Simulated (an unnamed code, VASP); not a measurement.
Hf2CO2: VASP beside the unnamed code

Contents of INCAR:

```
SYSTEM = Hf2CO2
ALGO = Normal ; DIPOL = 0.5 0.5 0.573
EDIFF = 1E-6 ; ENCUT = 520
GGA = PE ; GGA_COMPAT = .FALSE.
IDIPOL = 3 ; ISIF = 2
ISMEAR = 0 ; IVDW = 12
LASPH = .TRUE. ; LCHARG = .FALSE.
LDIPOL = .TRUE. ; LREAL = .FALSE.
LWAVE = .FALSE. ; NBANDS = 26
NELM = 120 ; NELMDL = -8
PREC = Accurate ; SIGMA = 0.04
```

KPOINTS

```
k-points
0
G
  12 12 1
  0 0 0
```

Contents of POSCAR:

```
Hf2CO2
1.0
    3.2329762939      0.0000000000      0.0000000000
   -1.6164881469      2.7998396003      0.0000000000
    0.0000000000      0.0000000000     22.7800000000
O Hf C
2 2 1
Direct
    0.6666666667      0.3333333333      0.4710130719
    0.3333333333      0.6666666667      0.6756376300
    0.3333333333      0.6666666667      0.5127024805
    0.6666666667      0.3333333333      0.6337911164
    0.0000000000      0.0000000000      0.5732379871
```

Input for the unnamed code:

```yaml
crystal:
  lattice:
    - [3.2329762939, 0.0, 0.0]
    - [-1.6164881469, 2.7998396003, 0.0]
    - [0.0, 0.0, 22.78]
  atoms:
    - { symbol: O, position: [0.6666666667, 0.3333333333, 0.4710130719] }
    - { symbol: Hf, position: [0.3333333333, 0.6666666667, 0.5127024805] }
    - { symbol: C, position: [0.0, 0.0, 0.5732379871] }
    - { symbol: Hf, position: [0.6666666667, 0.3333333333, 0.6337911164] }
    - { symbol: O, position: [0.3333333333, 0.6666666667, 0.67563763] }
basis:
  ecutwfc: 420
kpoints:
  mp_grid: { grid: [12, 12, 1] }
hamiltonian:
  xc: pbe
  dispersion: d3bj
  pseudopotentials: { kind: paw, paw: { folder: soft_1 } }
scf:
  occupations: { method: gaussian, width: 0.04 }
  n_extra_bands: 7
  max_iter: 160
output:
  forces: true
  eigenvalues: true
  write_density: true
  write_potential: true
  elf: true
  volumetric_format: npy
efield:
  axis: 3
  dipole_correction: true
```

Alike in both runs: task single point; functional PBE; dispersion D3(BJ); k mesh 12 × 12 × 1; occupations gaussian, width 0.04 eV; no spin polarisation.

|  | VASP | unnamed code |
| --- | --- | --- |
| version | VASP 6.6.1 | unnamed code |
| potentials or method | VASP PAW PBE potentials, release 64 (O, Hf_pv, C) | scalar-relativistic, plane waves, PAW |
| plane-wave cutoff (eV) | 520 | 420 |
| valence electrons in the cell | 36 | 68 |

The unnamed code gave:

- gap on the k mesh at the Fermi level (eV): 0.90
- least direct gap on the mesh (eV): 2.02
- rms of the force components (eV/Å): 0.016

**Question.** Which values does VASP return?

**Answer.** gap on the k mesh at the Fermi level (eV): 0.94; least direct gap on the mesh (eV): 2.03; rms of the force components (eV/Å): 0.068.

VASP's potentials hold 36 valence electrons a cell and the unnamed code's 68, so a difference there can come from the potentials and not from the codes. The unnamed code's warnings: xc potential rough in thin density.

Spin-orbit coupling is off throughout.

Time and hardware:

- unnamed code: 13 s of wall time on 2 threads of an Arm Neoverse V2, started by `dft run input.yaml --threads 2 --pin off --max-ram 5120MiB --backend cpu --events-out ev --progress --plain --runs-dir out`.

Each time is that of a single run on a host shared with other jobs, which can slow it. A run may also have computed things that aren't shown. The unnamed code was a development build.
